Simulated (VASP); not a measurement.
# SbAu2 (P6/mmm) in VASP: further runs

Runs on SbAu2. Level: PBE. Tasks: single point, relaxation of cell and atoms.

All numbers are computed with VASP 6.6.1; they aren't measurements. Logs are shortened: lines on timing, memory, paths and dates and some standing lists are left out, and cuts for length are marked.

## (1) The cell of the first run

Symmetry: P6/mmm, No. 191, hexagonal system. The conventional cell has a = 4.874 Å, b = 4.874 Å, c = 3.077 Å, α = 90.00°, β = 90.00°, γ = 120.00°. Within 4.1 Å of Sb (site symmetry 6/mmm) lie 2 Sb at 3.08 Å and 12 Au at 3.21 Å. Au (site symmetry -6m2) has 5 Au at 2.81 to 3.08 Å and 6 Sb at 3.21 Å within 3.7 Å.

## (2) Single point, PBE

File INCAR:

```
PREC = Accurate ; ENCUT = 520
EDIFF = 1E-7 ; ISMEAR = 0
SIGMA = 0.1 ; LREAL = F
LASPH = T ; NELM = 60
ALGO = Normal ; ISIF = 2
LWAVE = F ; LCHARG = F
GGA = PE ; NBANDS = 20
```

File KPOINTS:

```
regular mesh
0
Gamma
  6 6 6
```

File POSCAR:

```
SbAu2
1.0
    4.8742118930      0.0000000000      0.0000000000
   -2.4371059465      4.2211913227      0.0000000000
    0.0000000000      0.0000000000      3.0769594186
Sb Au
1 2
Direct
    0.0000000000      0.0000000000      0.0000000000
    0.3333333333      0.6666666667      0.5000000000
    0.6666666667      0.3333333333      0.5000000000
```

Potentials or basis: VASP PAW PBE potentials, release 64 (Sb, Au).

Command:

```
$ cat potpaw_PBE.64/Sb/POTCAR potpaw_PBE.64/Au/POTCAR > POTCAR
$ mpirun -np 1 vasp_std > vasp.out
```

OUTCAR:

```text
PREC = Accurate
   ENCUT = 520
   EDIFF = 1E-7
   ISMEAR = 0
   LREAL = F
   LASPH = T
   NELM = 60
   ISIF = 2
   GGA = PE

 ion  position               nearest neighbor table
   1  0.000  0.000  0.000-   2 3.21   3 3.21   2 3.21   3 3.21   2 3.21   2 3.21   3 3.21   3 3.21
                             3 3.21   3 3.21   2 3.21   2 3.21
   2  0.333  0.667  0.500-   3 2.81   3 2.81   3 2.81   1 3.21   1 3.21   1 3.21   1 3.21   1 3.21
                             1 3.21
   3  0.667  0.333  0.500-   2 2.81   2 2.81   2 2.81   1 3.21   1 3.21   1 3.21   1 3.21   1 3.21
                             1 3.21

  LATTYP: Found a hexagonal cell.
 ALAT       =     4.8742118930
 C/A-ratio  =     0.6312732163

  Lattice vectors:

 A1 = (   4.8742118930,   0.0000000000,   0.0000000000)
 A2 = (  -2.4371059465,   4.2211913227,   0.0000000000)
 A3 = (   0.0000000000,   0.0000000000,   3.0769594186)

Analysis of symmetry for initial positions (statically):
=====================================================================
 Subroutine PRICEL returns:
 Original cell was already a primitive cell.

 Routine SETGRP: Setting up the symmetry group for a
 hexagonal supercell.

 Subroutine GETGRP returns: Found 24 space group operations
 (whereof 24 operations were pure point group operations)
 out of a pool of 24 trial point group operations.

The static configuration has the point symmetry D_6h.

Analysis of symmetry for dynamics (positions and initial velocities):
=====================================================================
 Subroutine PRICEL returns:
 Original cell was already a primitive cell.

 Routine SETGRP: Setting up the symmetry group for a
 hexagonal supercell.

 Subroutine GETGRP returns: Found 24 space group operations
 (whereof 24 operations were pure point group operations)
 out of a pool of 24 trial point group operations.

The dynamic configuration has the point symmetry D_6h.

 Subroutine INISYM returns: Found 24 space group operations
 (whereof 24 operations are pure point group operations),
 and found     1 'primitive' translations

----------------------------------------------------------------------------------------

                                     Primitive cell

  volume of cell :      63.3084

  direct lattice vectors                    reciprocal lattice vectors
     4.874211893  0.000000000  0.000000000     0.205161372  0.118449973  0.000000000
    -2.437105947  4.221191323  0.000000000     0.000000000  0.236899947  0.000000000
     0.000000000  0.000000000  3.076959419     0.000000000  0.000000000  0.324996161

  length of vectors
     4.874211893  4.874211893  3.076959419     0.236899947  0.236899947  0.324996161

  position of ions in fractional coordinates (direct lattice)
     0.000000000  0.000000000  0.000000000
     0.333333333  0.666666667  0.500000000
     0.666666667  0.333333333  0.500000000

  ion indices of the primitive-cell ions
   primitive index   ion index
                 1           1
                 2           2
                 3           3

----------------------------------------------------------------------------------------

 KPOINTS: regular mesh

Automatic generation of k-mesh.
 Grid dimensions read from file:
 generate k-points for:    6    6    6

 Generating k-lattice:

  Cartesian coordinates                     Fractional coordinates (reciprocal lattice)
     0.034193562  0.019741662  0.000000000     0.166666667  0.000000000  0.000000000
     0.000000000  0.039483324  0.000000000     0.000000000  0.166666667  0.000000000
     0.000000000  0.000000000  0.054166027     0.000000000  0.000000000  0.166666667

  Length of vectors
     0.039483324  0.039483324  0.054166027

  Shift w.r.t. Gamma in fractional coordinates (k-lattice)
     0.000000000  0.000000000  0.000000000

 Subroutine IBZKPT returns following result:
 ===========================================

 Found     28 irreducible k-points:

 Following reciprocal coordinates:
            Coordinates               Weight
  0.000000  0.000000  0.000000      1.000000
  0.166667  0.000000  0.000000      6.000000
  0.333333 -0.000000  0.000000      6.000000
  0.500000  0.000000  0.000000      3.000000
  0.166667  0.166667  0.000000      6.000000
  0.333333  0.166667  0.000000     12.000000
[... 16 lines left out ...]
  0.166667  0.000000  0.500000      6.000000
  0.333333 -0.000000  0.500000      6.000000
 [... further k-points ...]
   k-points           NKPTS =     28   k-points in BZ     NKDIM =     28   number of bands    NBANDS=     20
   number of dos      NEDOS =    301   number of ions     NIONS =      3
   total plane-waves  NPLWV =  31104
   dimension x,y,z NGX =    36 NGY =   36 NGZ =   24
   dimension x,y,z NGXF=    72 NGYF=   72 NGZF=   48
   ions per type =               1   2
   NGX,Y,Z   is equivalent  to a cutoff of  12.28, 12.28, 12.97 a.u.
   NGXF,Y,Z  is equivalent  to a cutoff of  24.56, 24.56, 25.93 a.u.
 SYSTEM =  unknown system
   PREC   = accura    normal or accurate (medium, high low for compatibility)
   ISTART =      0    job   : 0-new  1-cont  2-samecut
   ICHARG =      2    charge: 1-file 2-atom 10-const
   ISPIN  =      1    spin polarized calculation?
   LNONCOLLINEAR =      F non collinear calculations
   LSORBIT =      F    spin-orbit coupling
   LASPH  =      T    aspherical Exc in radial PAW
   ENCUT  =  520.0 eV  38.22 Ry    6.18 a.u.   9.06  9.06  5.72*2*pi/ulx,y,z
   NELM   =     60;   NELMIN=  2; NELMDL= -5     # of ELM steps
   EDIFF  = 0.1E-06   stopping-criterion for ELM
   LREAL  =      F    real-space projection
   EDIFFG = 0.1E-05   stopping-criterion for IOM
   NSW    =      0    number of steps for IOM
   IBRION =     -1    ionic relax: 0-MD 1-quasi-New 2-CG
   NFREE  =      0    steps in history (QN), initial steepest desc. (CG)
   ISIF   =      2    stress and relaxation
   ISYM   =      2    0-nonsym 1-usesym 2-fastsym
   POTIM  = 0.5000    time-step for ionic-motion
   TEBEG  =    0.0;   TEEND  =   0.0 temperature during run
   PSTRESS=    0.0 pullay stress
   NELECT =      27.0000    total number of electrons
   NUPDOWN=      -1.0000    fix difference up-down
   EMIN   =  10.00;   EMAX   =-10.00  energy-range for DOS
   EFERMI =   0.00;   METHOD = LEGACY
   ISMEAR =     0;   SIGMA  =   0.10  broadening in eV -4-tet -1-fermi 0-gaus
   EFERMI_NEDOS =   21; number of points for ismear=-14 and -15
   IALGO  =     38    algorithm
   IMIX   =      4    mixing-type and parameters
     AMIX     =   0.40;   BMIX     =  1.00
     AMIX_MAG =   1.60;   BMIX_MAG =  1.00
  volume/ion in A,a.u.               =      21.10       142.41
  Fermi-wavevector in a.u.,A,eV,Ry     =   1.232279  2.328669 20.660601  1.518511
  Thomas-Fermi vector in A             =   2.367055
   LORBIT       =      0    0 simple, 1 ext, 2 COOP (PROOUT), +10 PAW based schemes
   GGA     = PE    functional components
   LHFCALC =     F    Hartree Fock is set to
   AEXX    =    0.0000 exact exchange contribution
   IVDW    =     0    specifies the selected vdW correction
   LEPSILON=     F    determine dielectric tensor
   LRPA    =     F    only Hartree local field effects (RPA)
 non-spin polarized calculation
 Gauss-broadening in eV      SIGMA  =   0.10
  energy-cutoff  :      520.00
  volume of cell :       63.31
 maximum number of plane-waves:      1728
   NGX = 19   NGY = 19   NGZ = 11

 number of electron      26.9999994 magnetization

 Free energy of the ion-electron system (eV)
  ---------------------------------------------------
  ext. energy  EPLUGINS =         0.00000000
  ---------------------------------------------------
  free energy    TOTEN  =       -10.22147201 eV

  energy without entropy =      -10.21561169  energy(sigma->0) =      -10.21854185

 E-fermi :   8.5217     XC(G=0): -11.4379

 val. band max:        8.4880337330   @ k =   0.1667   0.1667   0.0000
 cond. band min:       8.6964089740   @ k =   0.3333  -0.0000   0.3333
 fundamental gap:      0.2083752409
 Fermi energy:         8.5216541433

 k-point     1 :       0.0000    0.0000    0.0000
  band No.  band energies     occupation
      1      -3.3209      2.00000
      2       3.0991      2.00000
      3       3.0991      2.00000
      4       3.1236      2.00000
      5       3.8611      2.00000
      6       4.0781      2.00000
[... 12 lines left out ...]
     19      17.6413      0.00000
     20      21.7489      0.00000

 k-point     2 :       0.1667    0.0000    0.0000
  band No.  band energies     occupation
      1      -3.1457      2.00000
      2       2.3230      2.00000
      3       3.1431      2.00000
      4       3.1930      2.00000
      5       3.7612      2.00000
      6       4.0218      2.00000
[... 12 lines left out ...]
     19      17.5317      0.00000
     20      20.5111      0.00000

 k-point     3 :       0.3333   -0.0000    0.0000
  band No.  band energies     occupation
      1      -2.7385      2.00000
      2       1.4922      2.00000
      3       3.1918      2.00000
      4       3.2692      2.00000
      5       3.3778      2.00000
      6       3.7972      2.00000
[... 12 lines left out ...]
     19      17.1886      0.00000
     20      18.8272      0.00000

 k-point     4 :       0.5000    0.0000    0.0000
  band No.  band energies     occupation
      1      -2.4936      2.00000
      2       1.1875      2.00000
      3       2.9352      2.00000
      4       3.1988      2.00000
      5       3.4712      2.00000
      6       3.6472      2.00000
[... 12 lines left out ...]
     19      16.5093      0.00000
     20      17.6205      0.00000

 k-point     5 :       0.1667    0.1667    0.0000
  band No.  band energies     occupation
      1      -2.8529      2.00000
      2       1.7003      2.00000
      3       3.2828      2.00000
      4       3.3031      2.00000
      5       3.5087      2.00000
      6       3.8482      2.00000
[... 12 lines left out ...]
     19      17.2305      0.00000
     20      18.8959      0.00000

 k-point     6 :       0.3333    0.1667    0.0000
  band No.  band energies     occupation
      1      -2.5163      2.00000
      2       1.4050      2.00000
      3       2.8347      2.00000
      4       3.4252      2.00000
      5       3.4458      2.00000
      6       3.6387      2.00000
[... 12 lines left out ...]
     19      17.4263      0.00000
     20      18.3522      0.00000

 k-point     7 :       0.3333    0.3333    0.0000
  band No.  band energies     occupation
      1      -2.4147      2.00000
      2       1.9904      2.00000
      3       1.9904      2.00000
      4       3.4546      2.00000
      5       3.5673      2.00000
      6       3.5673      2.00000
[... 12 lines left out ...]
     19      17.6722      0.00000
     20      17.6722      0.00000
[... 277 lines left out ...]
 k-point    20 :       0.3333    0.1667    0.3333
  band No.  band energies     occupation
      1      -0.9871      2.00000
      2       2.7146      2.00000
      3       2.9971      2.00000
      4       3.1610      2.00000
      5       3.6261      2.00000
      6       3.9699      2.00000
[... 12 lines left out ...]
     19      15.8267      0.00000
     20      17.9531      0.00000

 k-point    21 :       0.3333    0.3333    0.3333
  band No.  band energies     occupation
      1      -0.9414      2.00000
      2       2.8611      2.00000
      3       3.0459      2.00000
      4       3.0459      2.00000
      5       3.8018      2.00000
      6       3.8018      2.00000
[... 12 lines left out ...]
     19      14.4127      0.00000
     20      18.9276      0.00000

 k-point    22 :       0.0000    0.0000    0.5000
  band No.  band energies     occupation
      1       0.1847      2.00000
      2       1.1533      2.00000
      3       3.4272      2.00000
      4       3.4272      2.00000
      5       4.3176      2.00000
      6       4.3176      2.00000
[... 12 lines left out ...]
     19      14.0847      0.00000
     20      14.8600      0.00000

 k-point    23 :       0.1667    0.0000    0.5000
  band No.  band energies     occupation
      1       0.1598      2.00000
      2       1.4353      2.00000
      3       3.1980      2.00000
      4       3.3280      2.00000
      5       3.7420      2.00000
      6       3.9632      2.00000
[... 12 lines left out ...]
     19      13.3179      0.00000
     20      15.5531      0.00000

 k-point    24 :       0.3333   -0.0000    0.5000
  band No.  band energies     occupation
      1       0.0954      2.00000
      2       2.1598      2.00000
      3       2.8997      2.00000
      4       3.2034      2.00000
      5       3.5124      2.00000
      6       3.7208      2.00000
[... 12 lines left out ...]
     19      14.7147      0.00000
     20      17.0077      0.00000

 [... further k-points ...]

------------------------ aborting loop because EDIFF is reached ----------------------------------------

  FORCE on cell =-STRESS in cart. coord.  units (eV):
  Direction    XX          YY          ZZ          XY          YZ          ZX
  --------------------------------------------------------------------------------------
  -------------------------------------------------------------------------------------
  Total       -0.0993828     -0.0993828     -0.0980221     -0.0000000     -0.0000000      0.0000000
  in kB       -2.5151303     -2.5151303     -2.4806956     -0.0000000     -0.0000000      0.0000000
  external PRESSURE =      -2.5036521 kB  Pullay stress =       0.0000000 kB

 VOLUME and BASIS-vectors are now :
 -----------------------------------------------------------------------------
  energy-cutoff  :      520.00
  volume of cell :       63.31
      direct lattice vectors                 reciprocal lattice vectors
     4.874211893  0.000000000  0.000000000     0.205161372  0.118449973  0.000000000
    -2.437105947  4.221191323  0.000000000     0.000000000  0.236899947  0.000000000
     0.000000000  0.000000000  3.076959419     0.000000000  0.000000000  0.324996161

 POSITION                                       TOTAL-FORCE (eV/Angst)
 -----------------------------------------------------------------------------------
      0.00000      0.00000      0.00000         0.000000      0.000000      0.000000
     -0.00000      2.81413      1.53848        -0.000000      0.000000     -0.000000
      2.43711      1.40706      1.53848        -0.000000      0.000000      0.000000
 -----------------------------------------------------------------------------------
    total drift:                                0.000000      0.000000     -0.000000

  FREE ENERGIE OF THE ION-ELECTRON SYSTEM (eV)
  ---------------------------------------------------
  free  energy   TOTEN  =       -10.2214720144 eV

  energy  without entropy=      -10.2156116940  energy(sigma->0) =      -10.21854185
```

Wall time 13 s (1 thread of AMD EPYC 9R45 (Zen 5), shared host); peak memory 0.15 GiB.

Results:

* Free energy: -10.2215 eV
* Pressure: -0.3 GPa
* Band gap on the k mesh: zero (an odd number of electrons rules out a gap without spin polarisation)

Levels at points of the mesh, in eV from the Fermi level:
| k point | band 9 | band 10 | band 11 | band 12 | band 13 | band 14 | band 15 | band 16 | band 17 | band 18 |
| --- | --- | --- | --- | --- | --- | --- | --- | --- | --- | --- |
| (0.00, 0.00, 0.00) | -3.70 | -3.37 | -2.82 | -2.82 | 0.50 | 0.50 | 2.01 | 2.01 | 2.55 | 4.09 |
| (0.50, 0.00, 0.00) | -3.19 | -3.02 | -3.01 | -2.69 | -2.63 | -0.66 | 4.47 | 5.22 | 7.02 | 7.95 |
| (0.00, 0.00, 0.50) | -4.13 | -4.13 | -2.22 | -1.93 | 1.24 | 1.58 | 1.58 | 2.02 | 5.45 | 5.56 |
| (0.50, 0.00, 0.50) | -3.48 | -2.83 | -2.30 | -1.76 | -1.38 | -0.19 | 1.84 | 2.33 | 2.69 | 2.73 |

Caveat: spin-orbit coupling is left out, which moves the levels of the heavy elements.

(Part 1 of 2 ends here.)

The gap in the log of VASP goes by the Fermi energy; the results here count the filled bands.